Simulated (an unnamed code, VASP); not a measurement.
# Two plane-wave programs on Be3As2

```
Be As
1.0
     1.83256    1.05803    7.68075
    -1.83256    1.05803    7.68075
     0.00000   -2.11606    7.68075
Be As
3 2
Cartesian
  0.0000 0.0000 0.0000
  0.0000 0.0000 6.8785
  0.0000 0.0000 16.1637
  0.0000 0.0000 9.3546
  0.0000 0.0000 13.6877
```

Alike in both runs: functional PBE; k mesh 12 × 12 × 12; occupations gaussian, width 0.1 eV; no spin polarisation.

The unnamed code relaxed the structure, and its values are those at the end. VASP's run is a single point on that final structure, the one shown.

|  | VASP | unnamed code |
| --- | --- | --- |
| version | VASP 6.6.1 | unnamed code |
| potentials or method | VASP PAW PBE potentials, release 64 (Be, As) | scalar-relativistic, plane waves, PAW |
| plane-wave cutoff (eV) | 520 | 420 |
| valence electrons in the cell | 16 | 36 |

|  | VASP | unnamed code | unnamed code less VASP |
| --- | --- | --- | --- |
| gap on the k mesh at the Fermi level (eV) | 0.13 | 0.14 | +0.008 |
| least direct gap on the mesh (eV) | 0.78 | 0.79 | +0.006 |
| pressure (GPa) | 0.2 | 0.0 | -0.23 |
| rms of the force components (eV/Å) | 0.020 | 0.000 | -0.0195 |

VASP's potentials hold 16 valence electrons a cell and the unnamed code's 36, so a difference there can come from the potentials and not from the codes.

How long it took:

|  | unnamed code | VASP |
| --- | --- | --- |
| wall time | 12 min | not given |
| run on | 1 thread | 1 core |
| processor | Arm Neoverse V1 | Intel Xeon 6975P-C (Granite Rapids) |
| launch command | `dft run input.yaml --threads 1 --pin off --max-ram 2560MiB --backend cpu --events-out ev --progress --plain --runs-dir out` | `mpirun -np 1 vasp_std > vasp.out` |

Each run was timed once on a host shared with other jobs, which can slow it. The unnamed code's time covers its whole relaxation, of 29 steps. The unnamed code was a development build.
